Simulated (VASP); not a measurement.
# AlAu2 (I4/mmm) in VASP: a series of runs

Runs on AlAu2. Level: LDA. Tasks: single point.

All numbers are computed with VASP 6.6.1; they aren't measurements. Logs are shortened: lines on timing, memory, paths and dates and some standing lists are left out, and cuts for length are marked.

### Step 1. The cell of the first run

Symmetry: I4/mmm, No. 139, tetragonal system. Conventional cell: a = 3.276 Å, b = 3.276 Å, c = 8.811 Å, α = 90.00°, β = 90.00°, γ = 90.00°. Within 3.6 Å of Al (site symmetry 4/mmm) lie 10 Au at 2.70 to 3.02 Å and 4 Al at 3.28 Å. Au (site symmetry 4mm) has 5 Al at 2.70 to 3.02 Å and 9 Au at 2.77 to 3.28 Å within 3.6 Å.

### Step 2. Single point, LDA (15.76 Å³/atom, c/a of the conventional cell at fixed volume 2.6896)

INCAR

```
SYSTEM = AlAu2
ALGO = Fast
EDIFF = 1E-6
ENCUT = 520
ISIF = 2
ISMEAR = 0
LASPH = .True.
LCHARG = .False.
LREAL = .False.
LWAVE = .False.
NBANDS = 20
NELM = 80
PREC = Accurate
SIGMA = 0.15
```

KPOINTS

```
k-points
0
Gamma
  16 16 16
  0 0 0
```

POSCAR

```
AlAu2
1.0
   -1.6379005816      1.6379005816      4.4052974043
    1.6379005816     -1.6379005816      4.4052974043
    1.6379005816      1.6379005816     -4.4052974043
Al Au
1 2
Direct
    0.0000000000      0.0000000000      0.0000000000
    0.6570428093      0.6570428093      0.0000000000
    0.3429571907      0.3429571907      0.0000000000
```

Potentials or basis: VASP PAW LDA potentials, release 64 (Al, Au).

The run is started by

```console
$ cat potpaw_LDA.64/Al/POTCAR potpaw_LDA.64/Au/POTCAR > POTCAR
$ mpirun -np 1 vasp_std > vasp.out
```

OUTCAR:

```text
SYSTEM = AlAu2
   EDIFF = 1E-6
   ENCUT = 520
   ISIF = 2
   ISMEAR = 0
   LASPH = .True.
   LREAL = .False.
   NELM = 80
   PREC = Accurate

 ion  position               nearest neighbor table
   1  0.000  0.000  0.000-   2 2.70   3 2.70   2 2.70   3 2.70   2 2.70   3 2.70   3 2.70   2 2.70
                             2 3.02   3 3.02
   2  0.657  0.657  0.000-   1 2.70   1 2.70   1 2.70   1 2.70   3 2.77   3 2.84   3 2.84   3 2.84
                             3 2.84   1 3.02
   3  0.343  0.343  0.000-   1 2.70   1 2.70   1 2.70   1 2.70   2 2.77   2 2.84   2 2.84   2 2.84
                             2 2.84   1 3.02

  LATTYP: Found a body centered tetragonal cell.
 ALAT       =     3.2758011632
 C/A-ratio  =     2.6896000000

  Lattice vectors:

 A1 = (  -1.6379005816,   1.6379005816,   4.4052974043)
 A2 = (   1.6379005816,  -1.6379005816,   4.4052974043)
 A3 = (   1.6379005816,   1.6379005816,  -4.4052974043)

Analysis of symmetry for initial positions (statically):
=====================================================================
 Subroutine PRICEL returns:
 Original cell was already a primitive cell.

 Routine SETGRP: Setting up the symmetry group for a
 body centered tetragonal supercell.

 Subroutine GETGRP returns: Found 16 space group operations
 (whereof 16 operations were pure point group operations)
 out of a pool of 16 trial point group operations.

The static configuration has the point symmetry D_4h.

Analysis of symmetry for dynamics (positions and initial velocities):
=====================================================================
 Subroutine PRICEL returns:
 Original cell was already a primitive cell.

 Routine SETGRP: Setting up the symmetry group for a
 body centered tetragonal supercell.

 Subroutine GETGRP returns: Found 16 space group operations
 (whereof 16 operations were pure point group operations)
 out of a pool of 16 trial point group operations.

The dynamic configuration has the point symmetry D_4h.

 Subroutine INISYM returns: Found 16 space group operations
 (whereof 16 operations are pure point group operations),
 and found     1 'primitive' translations

----------------------------------------------------------------------------------------

                                     Primitive cell

  volume of cell :      47.2727

  direct lattice vectors                    reciprocal lattice vectors
    -1.637900582  1.637900582  4.405297404     0.000000000  0.305268834  0.113499715
     1.637900582 -1.637900582  4.405297404     0.305268834  0.000000000  0.113499715
[... 88 lines left out ...]
   LREAL  =      F    real-space projection
   EDIFFG = 0.1E-04   stopping-criterion for IOM
   NSW    =      0    number of steps for IOM
   IBRION =     -1    ionic relax: 0-MD 1-quasi-New 2-CG
   NFREE  =      0    steps in history (QN), initial steepest desc. (CG)
   ISIF   =      2    stress and relaxation
   ISYM   =      2    0-nonsym 1-usesym 2-fastsym
   POTIM  = 0.5000    time-step for ionic-motion
   TEBEG  =    0.0;   TEEND  =   0.0 temperature during run
   PSTRESS=    0.0 pullay stress
   NELECT =      25.0000    total number of electrons
   NUPDOWN=      -1.0000    fix difference up-down
   EMIN   =  10.00;   EMAX   =-10.00  energy-range for DOS
   EFERMI =   0.00;   METHOD = LEGACY
   ISMEAR =     0;   SIGMA  =   0.15  broadening in eV -4-tet -1-fermi 0-gaus
   EFERMI_NEDOS =   21; number of points for ismear=-14 and -15
   IALGO  =     68    algorithm
   IMIX   =      4    mixing-type and parameters
     AMIX     =   0.40;   BMIX     =  1.00
     AMIX_MAG =   1.60;   BMIX_MAG =  1.00
  volume/ion in A,a.u.               =      15.76       106.34
  Fermi-wavevector in a.u.,A,eV,Ry     =   1.323888  2.501786 23.846668  1.752681
  Thomas-Fermi vector in A             =   2.453463
   LORBIT       =      0    0 simple, 1 ext, 2 COOP (PROOUT), +10 PAW based schemes
   GGA     = CA    functional components
   LHFCALC =     F    Hartree Fock is set to
   AEXX    =    0.0000 exact exchange contribution
   IVDW    =     0    specifies the selected vdW correction
   LEPSILON=     F    determine dielectric tensor
   LRPA    =     F    only Hartree local field effects (RPA)
 non-spin polarized calculation
 RMM-DIIS sequential band-by-band and
 Gauss-broadening in eV      SIGMA  =   0.15
  energy-cutoff  :      520.00
  volume of cell :       47.27
 maximum number of plane-waves:      1300
 NGX is ok and might be reduce to    40

 number of electron      25.0000000 magnetization

 Free energy of the ion-electron system (eV)
  ---------------------------------------------------
  ext. energy  EPLUGINS =         0.00000000
  ---------------------------------------------------
  free energy    TOTEN  =       -14.17552950 eV

  energy without entropy =      -14.16893851  energy(sigma->0) =      -14.17223400

 E-fermi :  10.2307     XC(G=0): -12.4790

 val. band max:       10.2182489339   @ k =   0.4375   0.2500   0.0625
 cond. band min:      10.2346428079   @ k =   0.5000   0.2500   0.1250
 fundamental gap:      0.0163938740
 Fermi energy:        10.2306624413

 k-point     1 :       0.0000    0.0000    0.0000
  band No.  band energies     occupation
      1      -1.1495      2.00000
      2       3.0660      2.00000
      3       3.5181      2.00000
      4       4.5777      2.00000
      5       4.8661      2.00000
      6       4.9691      2.00000
[... 541 lines left out ...]
     19      18.6555      0.00000
     20      20.8364      0.00000

 [... further k-points ...]

------------------------ aborting loop because EDIFF is reached ----------------------------------------

  FORCE on cell =-STRESS in cart. coord.  units (eV):
  Direction    XX          YY          ZZ          XY          YZ          ZX
  --------------------------------------------------------------------------------------
  -------------------------------------------------------------------------------------
  Total        0.2227749      0.2227749     -0.5009806      0.0000000      0.0000000      0.0000000
  in kB        7.5503396      7.5503396    -16.9793535      0.0000000      0.0000000      0.0000000
  external PRESSURE =      -0.6262247 kB  Pullay stress =       0.0000000 kB

 VOLUME and BASIS-vectors are now :
 -----------------------------------------------------------------------------
  energy-cutoff  :      520.00
  volume of cell :       47.27
      direct lattice vectors                 reciprocal lattice vectors
    -1.637900582  1.637900582  4.405297404     0.000000000  0.305268834  0.113499715
     1.637900582 -1.637900582  4.405297404     0.305268834  0.000000000  0.113499715
     1.637900582  1.637900582 -4.405297404     0.305268834  0.305268834  0.000000000

 POSITION                                       TOTAL-FORCE (eV/Angst)
 -----------------------------------------------------------------------------------
      0.00000      0.00000      0.00000         0.000000      0.000000      0.000000
      0.00000      0.00000      5.78894        -0.000000     -0.000000     -0.216256
      0.00000      0.00000      3.02166         0.000000      0.000000      0.216256
 -----------------------------------------------------------------------------------
    total drift:                                0.000000      0.000000     -0.000000

  FREE ENERGIE OF THE ION-ELECTRON SYSTEM (eV)
  ---------------------------------------------------
  free  energy   TOTEN  =       -14.1755295003 eV

  energy  without entropy=      -14.1689385063  energy(sigma->0) =      -14.17223400
```

Wall time 20 min (1 thread of Intel Xeon 8259CL, shared host); peak memory 0.4 GiB.

Results:

```
Free energy            : -14.1755 eV
Pressure               : -0.1 GPa
Largest force          : 0.216 eV/Å
Band gap on the k mesh : zero (an odd number of electrons rules out a gap without spin polarisation)
```

Forces in eV/Å, atoms in the order of the input:
```
Al   0.000  0.000  0.000
Au   0.000  0.000 -0.216
Au   0.000  0.000  0.216
```

Caveat: the cell differs from its parent crystal (c/a of the conventional cell at fixed volume 2.6896); spin-orbit coupling is left out, which moves the levels of the heavy elements.

### Step 3. Single point, LDA

INCAR

```
SYSTEM = AlAu2
PREC     = Accurate       ! precision mode
ENCUT    = 520            ! plane-wave cutoff, eV
EDIFF    = 1E-6           ! SCF threshold, eV
ISMEAR   = 0              ! smearing method
SIGMA    = 0.15           ! smearing width, eV
LREAL    = .False.        ! projectors in reciprocal space
LASPH    = .True.         ! aspherical terms in the spheres
NELM     = 100            ! most SCF steps
ALGO     = Fast           ! electronic algorithm
ISIF     = 2              ! what is computed and relaxed
LWAVE    = .False.        ! write WAVECAR
LCHARG   = .False.        ! write CHGCAR
GGA      = CA             ! functional
NBANDS   = 20             ! bands
```

KPOINTS

```
regular mesh
0
Gamma
  16 16 16
  0 0 0
```

POSCAR

```
AlAu2
1.0
   -1.6827788245      1.6827788245      4.1734597627
    1.6827788245     -1.6827788245      4.1734597627
    1.6827788245      1.6827788245     -4.1734597627
Al Au
1 2
Direct
    0.0000000000      0.0000000000      0.0000000000
    0.6512674388      0.6512674388      0.0000000000
    0.3487325612      0.3487325612      0.0000000000
```

Potentials or basis: VASP PAW LDA potentials, release 64 (Al, Au).

The run is started by

```console
$ cat potpaw_LDA.64/Al/POTCAR potpaw_LDA.64/Au/POTCAR > POTCAR
$ mpirun -np 1 vasp_std > vasp.out
```

Wall time 15 min (1 thread of Intel Xeon 8259CL, shared host); peak memory 0.38 GiB.

Results (log left out):

```yaml
Free_energy: -14.0162 eV
Pressure: 3.9 GPa
Largest_force: 2.011 eV/Å
Band_gap_on_the_k_mesh: zero (an odd number of electrons rules out a gap without spin polarisation)
```

Forces on the atoms (eV/Å):
```
Al   0.000  0.000  0.000
Au   0.000  0.000  2.011
Au   0.000  0.000 -2.011
```

Stress tensor (GPa, compression positive):
```
-1.22  0.00  0.00
 0.00 -1.22  0.00
 0.00  0.00 14.06
```

Levels at points of the mesh, in eV from the Fermi level:
```tsv
k point	band 11	band 12	band 13	band 14	band 15	band 16
(0.00, 0.00, 0.00)	-3.65	-0.74	2.48	5.66	5.66	6.69
(0.50, 0.00, 0.00)	-3.33	-3.23	-1.90	2.24	7.46	7.57
(0.50, 0.50, 0.00)	-3.18	-1.68	1.09	1.22	1.90	2.02
(0.50, 0.50, 0.50)	-3.33	-2.60	2.31	2.31	6.80	7.46
```

Caveat: the cell differs from its parent crystal (atoms shifted along a free coordinate, c/a of the conventional cell at fixed volume 2.4801); the stress differs along the axes, from -1 to 14 GPa; spin-orbit coupling is left out, which moves the levels of the heavy elements; forces of over 1 eV/Å act on the atoms, so gaps and moduli don't describe the material at rest.

### Step 4. Single point, LDA

INCAR

```
PREC = Accurate ; ENCUT = 520
EDIFF = 1E-6 ; ISMEAR = 0
SIGMA = 0.15 ; LREAL = F
LASPH = T ; NELM = 80
ALGO = Fast ; ISIF = 2
LWAVE = F ; LCHARG = F
NBANDS = 20
```

KPOINTS

```
Automatic mesh
0
Gamma
  16 16 16
```

POSCAR

```
AlAu2
1.0
   -1.6239524285      1.6239524285      4.4812967265
    1.6239524285     -1.6239524285      4.4812967265
    1.6239524285      1.6239524285     -4.4812967265
Al Au
1 2
Direct
    0.0000000000      0.0000000000      0.0000000000
    0.6397166978      0.6397166978      0.0000000000
    0.3602833022      0.3602833022      0.0000000000
```

The run is started by

```console
$ cat potpaw_LDA.64/Al/POTCAR potpaw_LDA.64/Au/POTCAR > POTCAR
$ mpirun -np 1 vasp_std > vasp.out
```

It took 20 min on 1 thread of Intel Xeon 8259CL, shared host; peak memory 0.4 GiB.

It converged, with:

* Free energy: -13.7926 eV
* Pressure: 6.3 GPa
* Largest force: 3.227 eV/Å
* Band gap on the k mesh: zero (an odd number of electrons rules out a gap without spin polarisation)

Forces in eV/Å, atoms in the order of the input:
```
Al   0.000  0.000  0.000
Au   0.000  0.000  3.227
Au   0.000  0.000 -3.227
```

Stress tensor (GPa, compression positive):
```
 2.29  0.00  0.00
 0.00  2.29  0.00
 0.00  0.00 14.43
```

Levels at points of the mesh, in eV from the Fermi level:
```tsv
k point	band 8	band 9	band 10	band 11	band 12	band 13	band 14	band 15	band 16	band 17
(0.00, 0.00, 0.00)	-5.18	-4.79	-4.79	-4.16	-2.17	1.12	5.46	5.46	7.24	7.24
(0.50, 0.00, 0.00)	-4.89	-4.71	-3.83	-3.40	-3.33	-2.18	1.39	6.41	7.78	8.08
(0.50, 0.50, 0.00)	-3.72	-3.72	-3.29	-2.96	-1.50	1.03	1.06	1.75	2.14	4.74
(0.50, 0.50, 0.50)	-4.83	-4.55	-3.52	-3.52	-3.26	3.00	3.00	6.57	7.29	7.81
```

Caveat: the cell differs from its parent crystal (atoms shifted along a free coordinate, c/a of the conventional cell at fixed volume 2.7595); the stress differs along the axes, from 2 to 14 GPa; spin-orbit coupling is left out, which moves the levels of the heavy elements; forces of over 1 eV/Å act on the atoms, so gaps and moduli don't describe the material at rest.

### Step 5. Single point, LDA

INCAR

```
PREC = Accurate
ENCUT = 520
EDIFF = 1E-6
ISMEAR = 0
SIGMA = 0.15
LREAL = F
LASPH = T
NELM = 60
ALGO = Fast
ISIF = 2
LWAVE = F
LCHARG = T
GGA = CA
LELF = T
LVHAR = T
NBANDS = 20
```

KPOINTS

```
regular mesh
0
Gamma
  16 16 16
```

POSCAR

```
AlAu2
1.0
   -1.6239524285      1.6239524285      4.4812967265
    1.6239524285     -1.6239524285      4.4812967265
    1.6239524285      1.6239524285     -4.4812967265
Al Au
1 2
Direct
    0.0000000000      0.0000000000      0.0000000000
    0.6512674388      0.6512674388      0.0000000000
    0.3487325612      0.3487325612      0.0000000000
```

The run is started by

```console
$ cat potpaw_LDA.64/Al/POTCAR potpaw_LDA.64/Au/POTCAR > POTCAR
$ mpirun -np 1 vasp_std > vasp.out
```

Run time: 21 min. Hardware: 1 thread of Intel Xeon 8259CL, shared host; peak memory 0.4 GiB.

It converged, with:

- Free energy: -14.1519 eV
- Pressure: 0.3 GPa
- Largest force: 0.514 eV/Å
- Band gap on the k mesh: zero (an odd number of electrons rules out a gap without spin polarisation)

Forces on the atoms (eV/Å):
```
Al   0.000  0.000  0.000
Au   0.000  0.000  0.514
Au   0.000  0.000 -0.514
```

Stress tensor (GPa, compression positive):
```
 0.72  0.00  0.00
 0.00  0.72  0.00
 0.00  0.00 -0.49
```

Levels at points of the mesh, in eV from the Fermi level:
```csv
k point,band 8,band 9,band 10,band 11,band 12,band 13,band 14,band 15,band 16,band 17
"(0.00, 0.00, 0.00)",-5.14,-5.06,-5.06,-3.85,-1.98,0.54,5.87,5.87,7.01,7.01
"(0.50, 0.00, 0.00)",-4.69,-4.41,-3.71,-3.31,-3.19,-2.38,1.47,7.06,7.86,7.90
"(0.50, 0.50, 0.00)",-3.75,-3.64,-3.40,-3.00,-1.23,0.72,1.35,1.70,2.31,5.45
"(0.50, 0.50, 0.50)",-4.95,-4.09,-3.63,-3.63,-3.14,3.04,3.04,5.88,7.09,7.76
```

Caveat: the cell differs from its parent crystal (atoms shifted along a free coordinate, c/a of the conventional cell at fixed volume 2.7595); spin-orbit coupling is left out, which moves the levels of the heavy elements.

### Step 6. Summary

| cell | gap on the mesh (eV) | pressure (GPa) | largest force (eV/Å) |
| --- | --- | --- | --- |
| a = 4.977 Å, angles 141.6, 141.6, 55.5°, 3 atoms, atomic positions A | none | -0.1 | 0.22 |
| a = 4.804 Å, angles 139.0, 139.0, 59.4°, 3 atoms, atomic positions B | none | 3.9 | 2.01 |
| a = 5.036 Å, angles 142.4, 142.4, 54.3°, 3 atoms, atomic positions C | none | 6.3 | 3.23 |
| a = 5.036 Å, angles 142.4, 142.4, 54.3°, 3 atoms, atomic positions B | none | 0.3 | 0.51 |

Alike in all rows: task single point; level LDA; potentials or basis VASP PAW LDA potentials, release 64 (Al, Au); no spin polarisation; k mesh 16 × 16 × 16; cutoff (eV) 520; smearing gaussian 0.15 eV.

Caveats: spin-orbit coupling is left out, which moves the levels of the heavy elements; forces of over 1 eV/Å act on the atoms, so gaps and moduli don't describe the material at rest (at least some runs); the stress differs along the axes, from -1 to 14 GPa (at least some runs); the stress differs along the axes, from 2 to 14 GPa (at least some runs).

Total energies depend on the potentials used, so only differences within one code and one set of settings carry meaning.

The gap in the log of VASP goes by the Fermi energy; the results here count the filled bands.